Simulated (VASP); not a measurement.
# LaSi3S3 (R3m) in VASP: single point with PBE

Aim: the single point of LaSi3S3 with PBE.

All numbers are computed with VASP 6.6.1; they aren't measurements. Logs are shortened: lines on timing, memory, paths and dates and some standing lists are left out, and cuts for length are marked.

## 1. The cell of the first run

The structure is trigonal, space group R3m (No. 160). The conventional cell has a = 8.239 Å, b = 8.239 Å, c = 7.156 Å, α = 90.00°, β = 90.00°, γ = 120.00°. La (site symmetry 3m) has 6 S at 2.85 to 3.02 Å and 6 Si at 3.09 to 3.78 Å within 3.8 Å. Si (site symmetry m) has 3 S at 2.21 to 2.73 Å and 2 Si at 2.85 Å within 2.9 Å. Within 2.9 Å of S (site symmetry m) lie 3 Si at 2.21 to 2.73 Å and 1 La at 2.85 Å.

The cell was generated, and may not be a known phase.

## 2. Single point, PBE

The input, INCAR:

```
SYSTEM = LaSi3S3
PREC = Accurate
ENCUT = 500
EDIFF = 1E-6
ISMEAR = 0
SIGMA = 0.1
LREAL = .False.
LASPH = .True.
NELM = 200
ALGO = Normal
ISIF = 2
LWAVE = .False.
LCHARG = .True.
GGA = PE
LELF = .True.
LVHAR = .True.
NBANDS = 30
GGA_COMPAT = .False.
LMAXMIX = 6
```

The input, KPOINTS:

```
regular mesh
0
Gamma
  3 3 3
  0 0 0
```

The input, POSCAR:

```
LaSi3S3
1.0
    4.1193255475      2.3782937137      2.3853077012
   -4.1193255475      2.3782937137      2.3853077012
    0.0000000000     -4.7565874275      2.3853077012
La Si S
1 3 3
Direct
    0.6010908763      0.6010908763      0.6010908763
    0.1196231034      0.4650020375      0.1196231034
    0.4650020375      0.1196231034      0.1196231034
    0.1196231034      0.1196231034      0.4650020375
    0.1954537805      0.7941030445      0.7941030445
    0.7941030445      0.7941030445      0.1954537805
    0.7941030445      0.1954537805      0.7941030445
```

Potentials or basis: VASP PAW PBE potentials, release 64 (La, Si, S).

The run is started by

```
> cat potpaw_PBE.64/La/POTCAR potpaw_PBE.64/Si/POTCAR potpaw_PBE.64/S/POTCAR > POTCAR
> mpirun -np 1 vasp_std > vasp.out
```

OUTCAR:

```text
SYSTEM = LaSi3S3
   PREC = Accurate
   ENCUT = 500
   EDIFF = 1E-6
   ISMEAR = 0
   LREAL = .False.
   LASPH = .True.
   NELM = 200
   ISIF = 2
   GGA = PE

 ion  position               nearest neighbor table
   1  0.601  0.601  0.601-   5 2.85   7 2.85   6 2.85   7 3.02   5 3.02   6 3.02   4 3.09   2 3.09
                             3 3.09
   2  0.120  0.465  0.120-   7 2.21   6 2.73   5 2.73   3 2.85   4 2.85   1 3.09
   3  0.465  0.120  0.120-   5 2.21   6 2.73   7 2.73   2 2.85   4 2.85   1 3.09
   4  0.120  0.120  0.465-   6 2.21   5 2.73   7 2.73   3 2.85   2 2.85   1 3.09
   5  0.195  0.794  0.794-   3 2.21   2 2.73   4 2.73   1 2.85   1 3.02
   6  0.794  0.794  0.195-   4 2.21   3 2.73   2 2.73   1 2.85   1 3.02
   7  0.794  0.195  0.794-   2 2.21   3 2.73   4 2.73   1 2.85   1 3.02

  LATTYP: Found a trigonal (rhomboedric) cell.
 ALAT       =     5.3211668630
 COS(alpha) =    -0.1985839849

  Lattice vectors:

 A1 = (   4.1193255475,   2.3782937137,   2.3853077012)
 A2 = (  -4.1193255475,   2.3782937137,   2.3853077012)
 A3 = (   0.0000000000,  -4.7565874275,   2.3853077012)

Analysis of symmetry for initial positions (statically):
=====================================================================
 Subroutine PRICEL returns:
 Original cell was already a primitive cell.

 Routine SETGRP: Setting up the symmetry group for a
 trigonal (rhombohedral) supercell.

 Subroutine GETGRP returns: Found  6 space group operations
 (whereof  6 operations were pure point group operations)
 out of a pool of 12 trial point group operations.

The static configuration has the point symmetry C_3v.

Analysis of symmetry for dynamics (positions and initial velocities):
=====================================================================
 Subroutine PRICEL returns:
 Original cell was already a primitive cell.

 Routine SETGRP: Setting up the symmetry group for a
 trigonal (rhombohedral) supercell.

 Subroutine GETGRP returns: Found  6 space group operations
 (whereof  6 operations were pure point group operations)
 out of a pool of 12 trial point group operations.

The dynamic configuration has the point symmetry C_3v.

 Subroutine INISYM returns: Found  6 space group operations
 (whereof  6 operations are pure point group operations),
 and found     1 'primitive' translations

----------------------------------------------------------------------------------------

                                     Primitive cell

  volume of cell :     140.2127

  direct lattice vectors                    reciprocal lattice vectors
     4.119325547  2.378293714  2.385307701     0.121379093  0.070078252  0.139744375
    -4.119325547  2.378293714  2.385307701    -0.121379093  0.070078252  0.139744375
     0.000000000 -4.756587428  2.385307701     0.000000000 -0.140156504  0.139744375

  length of vectors
     5.321166863  5.321166863  5.321166863     0.197920024  0.197920024  0.197920024

  position of ions in fractional coordinates (direct lattice)
     0.601090876  0.601090876  0.601090876
     0.119623103  0.465002037  0.119623103
     0.465002037  0.119623103  0.119623103
     0.119623103  0.119623103  0.465002037
     0.195453781  0.794103044  0.794103044
     0.794103044  0.794103044  0.195453781
     0.794103044  0.195453781  0.794103044

  ion indices of the primitive-cell ions
   primitive index   ion index
                 1           1
                 2           2
                 3           3
                 4           4
                 5           5
                 6           6
                 7           7

----------------------------------------------------------------------------------------

 KPOINTS: regular mesh

Automatic generation of k-mesh.
 Grid dimensions read from file:
 generate k-points for:    3    3    3

 Generating k-lattice:

  Cartesian coordinates                     Fractional coordinates (reciprocal lattice)
     0.040459698  0.023359417  0.046581458     0.333333333 -0.000000000 -0.000000000
    -0.040459698  0.023359417  0.046581458    -0.000000000  0.333333333 -0.000000000
     0.000000000 -0.046718835  0.046581458     0.000000000  0.000000000  0.333333333

  Length of vectors
     0.065973341  0.065973341  0.065973341

  Shift w.r.t. Gamma in fractional coordinates (k-lattice)
     0.000000000  0.000000000  0.000000000

 Subroutine IBZKPT returns following result:
 ===========================================

 Found      6 irreducible k-points:

 Following reciprocal coordinates:
            Coordinates               Weight
  0.000000  0.000000  0.000000      1.000000
  0.333333  0.000000  0.000000      6.000000
  0.333333  0.333333  0.000000      6.000000
 -0.333333  0.333333  0.000000      6.000000
  0.333333  0.333333  0.333333      2.000000
 -0.333333  0.333333  0.333333      6.000000
   k-points           NKPTS =      6   k-points in BZ     NKDIM =      6   number of bands    NBANDS=     30
   number of dos      NEDOS =    301   number of ions     NIONS =      7
   total plane-waves  NPLWV =  64000
   dimension x,y,z NGX =    40 NGY =   40 NGZ =   40
   dimension x,y,z NGXF=    80 NGYF=   80 NGZF=   80
   ions per type =               1   3   3
   NGX,Y,Z   is equivalent  to a cutoff of  12.50, 12.50, 12.50 a.u.
   NGXF,Y,Z  is equivalent  to a cutoff of  24.99, 24.99, 24.99 a.u.
 SYSTEM =  LaSi3S3
   PREC   = accura    normal or accurate (medium, high low for compatibility)
   ISTART =      0    job   : 0-new  1-cont  2-samecut
   ICHARG =      2    charge: 1-file 2-atom 10-const
   ISPIN  =      1    spin polarized calculation?
   LNONCOLLINEAR =      F non collinear calculations
   LSORBIT =      F    spin-orbit coupling
   LASPH  =      T    aspherical Exc in radial PAW
   ENCUT  =  500.0 eV  36.75 Ry    6.06 a.u.   9.70  9.70  9.70*2*pi/ulx,y,z
   NELM   =    200;   NELMIN=  2; NELMDL= -5     # of ELM steps
   EDIFF  = 0.1E-05   stopping-criterion for ELM
   LREAL  =      F    real-space projection
   EDIFFG = 0.1E-04   stopping-criterion for IOM
   NSW    =      0    number of steps for IOM
   IBRION =     -1    ionic relax: 0-MD 1-quasi-New 2-CG
   NFREE  =      0    steps in history (QN), initial steepest desc. (CG)
   ISIF   =      2    stress and relaxation
   ISYM   =      2    0-nonsym 1-usesym 2-fastsym
   POTIM  = 0.5000    time-step for ionic-motion
   TEBEG  =    0.0;   TEEND  =   0.0 temperature during run
   PSTRESS=    0.0 pullay stress
   NELECT =      41.0000    total number of electrons
   NUPDOWN=      -1.0000    fix difference up-down
   EMIN   =  10.00;   EMAX   =-10.00  energy-range for DOS
   EFERMI =   0.00;   METHOD = LEGACY
   ISMEAR =     0;   SIGMA  =   0.10  broadening in eV -4-tet -1-fermi 0-gaus
   EFERMI_NEDOS =   21; number of points for ismear=-14 and -15
   IALGO  =     38    algorithm
   IMIX   =      4    mixing-type and parameters
     AMIX     =   0.40;   BMIX     =  1.00
     AMIX_MAG =   1.60;   BMIX_MAG =  1.00
  volume/ion in A,a.u.               =      20.03       135.17
  Fermi-wavevector in a.u.,A,eV,Ry     =   1.086610  2.053395 16.064688  1.180721
  Thomas-Fermi vector in A             =   2.222751
   LORBIT       =      0    0 simple, 1 ext, 2 COOP (PROOUT), +10 PAW based schemes
   GGA     = PE    functional components
   LHFCALC =     F    Hartree Fock is set to
   AEXX    =    0.0000 exact exchange contribution
   IVDW    =     0    specifies the selected vdW correction
   LEPSILON=     F    determine dielectric tensor
   LRPA    =     F    only Hartree local field effects (RPA)
 non-spin polarized calculation
 Gauss-broadening in eV      SIGMA  =   0.10
  energy-cutoff  :      500.00
  volume of cell :      140.21
 maximum number of plane-waves:      3574
   NGX = 19   NGY = 19   NGZ = 19

 number of electron      41.0000004 magnetization

 Free energy of the ion-electron system (eV)
  ---------------------------------------------------
  ext. energy  EPLUGINS =         0.00000000
  ---------------------------------------------------
  free energy    TOTEN  =       -36.61715198 eV

  energy without entropy =      -36.59031685  energy(sigma->0) =      -36.60373441

 E-fermi :   7.7090     XC(G=0): -10.1640

 val. band max:        7.7087696584   @ k =  -0.3333   0.3333   0.0000
 cond. band min:       7.8585158255   @ k =   0.3333   0.3333   0.0000
 fundamental gap:      0.1497461672
 Fermi energy:         7.7090282351

 k-point     1 :       0.0000    0.0000    0.0000
  band No.  band energies     occupation
      1     -25.1012      2.00000
      2      -9.1442      2.00000
      3      -9.0450      2.00000
      4      -9.0450      2.00000
      5      -7.3753      2.00000
      6      -5.6338      2.00000
[... 22 lines left out ...]
     29       9.9033      0.00000
     30       9.9780      0.00000

 k-point     2 :       0.3333    0.0000    0.0000
  band No.  band energies     occupation
      1     -25.0999      2.00000
      2      -9.3194      2.00000
      3      -9.0712      2.00000
      4      -9.0430      2.00000
      5      -6.9143      2.00000
      6      -5.9107      2.00000
[... 22 lines left out ...]
     29       9.8817      0.00000
     30       9.9025      0.00000

 k-point     3 :       0.3333    0.3333    0.0000
  band No.  band energies     occupation
      1     -25.0986      2.00000
      2      -9.2725      2.00000
      3      -9.2692      2.00000
      4      -9.0395      2.00000
      5      -6.5512      2.00000
      6      -5.9397      2.00000
[... 22 lines left out ...]
     29       9.8908      0.00000
     30      10.0680      0.00000

 k-point     4 :      -0.3333    0.3333    0.0000
  band No.  band energies     occupation
      1     -25.0987      2.00000
      2      -9.3284      2.00000
      3      -9.1837      2.00000
      4      -9.0411      2.00000
      5      -6.6501      2.00000
      6      -5.8877      2.00000
[... 22 lines left out ...]
     29       9.9297      0.00000
     30       9.9628      0.00000

 k-point     5 :       0.3333    0.3333    0.3333
  band No.  band energies     occupation
      1     -25.0974      2.00000
      2      -9.2576      2.00000
      3      -9.2576      2.00000
      4      -9.1722      2.00000
      5      -6.2887      2.00000
      6      -5.9359      2.00000
[... 22 lines left out ...]
     29       9.8229      0.00000
     30      10.0381      0.00000

 k-point     6 :      -0.3333    0.3333    0.3333
  band No.  band energies     occupation
      1     -25.0975      2.00000
      2      -9.3152      2.00000
      3      -9.2399      2.00000
      4      -9.1216      2.00000
      5      -6.3620      2.00000
      6      -5.9454      2.00000
[... 22 lines left out ...]
     29       9.9126      0.00000
     30       9.9737      0.00000

------------------------ aborting loop because EDIFF is reached ----------------------------------------

  FORCE on cell =-STRESS in cart. coord.  units (eV):
  Direction    XX          YY          ZZ          XY          YZ          ZX
  --------------------------------------------------------------------------------------
  -------------------------------------------------------------------------------------
  Total       -0.1291717     -0.1291717     -0.2376334      0.0000000      0.0000000      0.0000000
  in kB       -1.4760150     -1.4760150     -2.7153815      0.0000000      0.0000000      0.0000000
  external PRESSURE =      -1.8891372 kB  Pullay stress =       0.0000000 kB

 VOLUME and BASIS-vectors are now :
 -----------------------------------------------------------------------------
  energy-cutoff  :      500.00
  volume of cell :      140.21
      direct lattice vectors                 reciprocal lattice vectors
     4.119325547  2.378293714  2.385307701     0.121379093  0.070078252  0.139744375
    -4.119325547  2.378293714  2.385307701    -0.121379093  0.070078252  0.139744375
     0.000000000 -4.756587428  2.385307701     0.000000000 -0.140156504  0.139744375

 POSITION                                       TOTAL-FORCE (eV/Angst)
 -----------------------------------------------------------------------------------
      0.00000     -0.00000      4.30136         0.000000     -0.000000      0.023547
     -1.42273      0.82141      1.67985         0.015512     -0.008956     -0.035980
      1.42273      0.82141      1.67985        -0.015512     -0.008956     -0.035980
      0.00000     -1.64283      1.67985         0.000000      0.017912     -0.035980
     -2.46603     -1.42376      4.25458        -0.024853     -0.014349      0.028131
      0.00000      2.84753      4.25458         0.000000      0.028698      0.028131
      2.46603     -1.42376      4.25458         0.024853     -0.014349      0.028131
 -----------------------------------------------------------------------------------
    total drift:                                0.000000     -0.000000      0.002062

  FREE ENERGIE OF THE ION-ELECTRON SYSTEM (eV)
  ---------------------------------------------------
  free  energy   TOTEN  =       -36.6171519782 eV

  energy  without entropy=      -36.5903168510  energy(sigma->0) =      -36.60373441
```

It took 25 s on 1 thread of Intel Xeon 8481C, shared host; peak memory 0.25 GiB.

Results:

| Property | Result |
| --- | --- |
| Free energy | -36.6172 eV |
| Pressure | -0.2 GPa |
| Largest force | 0.040 eV/Å |
| Band gap on the k mesh | zero (an odd number of electrons rules out a gap without spin polarisation) |

Forces in eV/Å, atoms in the order of the input:
```
La   0.000  0.000  0.024
Si   0.016 -0.009 -0.036
Si  -0.016 -0.009 -0.036
Si   0.000  0.018 -0.036
S   -0.025 -0.014  0.028
S    0.000  0.029  0.028
S    0.025 -0.014  0.028
```

Stress tensor (GPa, compression positive):
```
-0.15  0.00  0.00
 0.00 -0.15  0.00
 0.00  0.00 -0.27
```

Caveat: the k points lie up to 0.41 Å⁻¹ apart, too coarse for converged energies and pressures of a metal; spin-orbit coupling is left out, which moves the levels of the heavy elements; an odd number of electrons without spin polarisation forces a metal; a magnetic or distorted state may lie lower.

The gap in the log of VASP goes by the Fermi energy; the results here count the filled bands.